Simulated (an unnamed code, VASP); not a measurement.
# Two plane-wave programs on Ce2VO4

File POSCAR:

```
Ce2VO4
1.0
    0.0000000000      3.8437309900      0.0000000000
    3.8437309900      0.0000000000      0.0000000000
    1.9218649900      1.9218649900     -6.1346546900
Ce O V
2 4 1
Direct
    0.3560000000      0.3560000000      0.2880000000
    0.6440000000      0.6440000000      0.7120000000
    0.5000000000      0.0000000000      0.0000000000
    0.0000000000      0.5000000000      0.0000000000
    0.1660000000      0.1660000000      0.6680000000
    0.8340000000      0.8340000000      0.3320000000
    0.0000000000      0.0000000000      0.0000000000
```

INCAR.step1

```
ALGO = Normal
EDIFF = 1E-5
ENCUT = 800
GGA = PE
GGA_COMPAT = F
ISMEAR = -1
LASPH = T
LCHARG = F
LMAXMIX = 6
LREAL = F
LWAVE = T
NBANDS = 40
NELM = 200
PREC = Accurate
SIGMA = 0.1
```

INCAR.step2

```
ALGO = Normal
EDIFF = 1E-6
ENCUT = 800
GGA_COMPAT = F
ISIF = 2
ISMEAR = -1
ISTART = 1
IVDW = 12
LASPH = T
LCHARG = F
LMAXMIX = 6
LMIXTAU = T
LREAL = F
LWAVE = F
METAGGA = R2SCAN
NBANDS = 40
NELM = 200
PREC = Accurate
SIGMA = 0.1
VDW_A1 = 0.49484001
VDW_A2 = 5.73083694
VDW_S6 = 1.0
VDW_S8 = 0.78981345
```

File KPOINTS:

```
k-points
0
Gamma
  5 5 5
```

Input for the unnamed code:

```yaml
crystal:
  lattice:
    - [0.0, 3.84373099, 0.0]
    - [3.84373099, 0.0, 0.0]
    - [1.92186499, 1.92186499, -6.13465469]
  atoms:
    - { symbol: Ce, position: [0.356, 0.356, 0.288] }
    - { symbol: Ce, position: [0.644, 0.644, 0.712] }
    - { symbol: O, position: [0.5, 0.0, 0.0] }
    - { symbol: O, position: [0.0, 0.5, 0.0] }
    - { symbol: V, position: [0.0, 0.0, 0.0] }
    - { symbol: O, position: [0.166, 0.166, 0.668] }
    - { symbol: O, position: [0.834, 0.834, 0.332] }
  symmetry: { tolerance: 0.0003 }
kpoints:
  mp_grid: { grid: [5, 5, 5], shift: [0, 0, 0] }
magnetization:
  spin_polarized: false
scf:
  occupations: { method: fermi_dirac }
  initial_density: { chi_scale: 0.0 }
hamiltonian:
  pseudopotentials: { kind: paw }
  xc: r2scan
  dispersion: d3bj
basis:
  ecutwfc: 500
output:
  forces: true
  stress: true
  eigenvalues: true
```

Alike in both runs: task single point; functional r2SCAN; dispersion D3(BJ); k mesh 5 × 5 × 5; no spin polarisation.

```csv
,VASP,unnamed code
version,VASP 6.6.1,unnamed code
potentials or method,"VASP PAW PBE potentials, release 64 (Ce, O, V_sv)",PAW plane waves
plane-wave cutoff (eV),800,500
occupations,"fermi-dirac, width 0.1 eV",fermi-dirac
valence electrons in the cell,61,61
```

|  | VASP | unnamed code | unnamed code less VASP |
| --- | --- | --- | --- |
| gap on the k mesh at the Fermi level (eV) | none | none | - |
| pressure (GPa) | -4.8 | -5.0 | -0.23 |
| rms of the force components (eV/Å) | 0.261 | 0.252 | -0.0091 |

VASP's potentials were made for PBE, not for r2SCAN. A gap of «none» marks a metal or a gap that the smearing closes. The unnamed code's warnings: dispersion damping borrowed, structure snapped to symmetry.

Spin-orbit coupling is off throughout.

Time and hardware:

|  | unnamed code | VASP |
| --- | --- | --- |
| wall time | 22 s | not given |
| run on | 1 thread | 1 core |
| processor | Intel Xeon 6975P-C (Granite Rapids) | Intel Xeon 8259CL |
| launch command | `dft run input.yaml --threads 1 --pin off --max-ram 2560MiB --backend cpu --events-out ev --progress --plain --runs-dir out` | `mpirun -np 1 vasp_std > vasp.out` |

Each run was timed once on a shared host, so it is rough. A time includes anything else that the run computed. The unnamed code was a development build. These times show the scale of the cost.
